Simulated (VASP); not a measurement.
MoS2: single point with PBE+D3(BJ)

System: MoS2, a slab with vacuum.

```
Mo S
1.0
     3.15404    0.00000    0.00000
    -1.57702    2.73148    0.00000
     0.00000    0.00000   18.63491
Mo S
1 2
Direct
  0.00000 0.00000 0.29876
  0.33333 0.66667 0.38288
  0.33333 0.66667 0.21465
```

```yaml
Program: VASP 6.6.1
Task: single point
Functional: PBE
Dispersion: D3(BJ)
Potentials_or_basis: VASP PAW PBE potentials, release 64 (Mo_sv, S)
Cutoff: 400 eV
k_mesh: 9 × 9 × 1
Occupations: gaussian, width 0.05 eV
Spin: no spin polarisation
Dipole_correction: yes
Further_INCAR_settings: ALGO = Normal; EDIFF = 1e-06; NBANDS = 20; NELMDL = -8
```

```yaml
Largest_force: 0.009 eV/Å
Band_gap_on_the_k_mesh: 1.78 eV
Dispersion_energy_per_atom: -0.320 eV
```

Forces on the atoms (eV/Å):
```
Mo   0.000  0.000  0.000
S    0.000  0.000 -0.009
S    0.000  0.000  0.009
```

Levels at points of the mesh, in eV from the valence-band top:
```csv
k point,band 10,band 11,band 12,band 13,band 14,band 15,band 16,band 17
"(0.00, 0.00, 0.00)",-1.86,-1.45,-1.45,-0.09,2.84,2.84,3.07,3.07
```

Wall time 38 s on 1 thread of Intel Xeon 8481C, with other jobs on the host, peak memory 0.24 GiB.
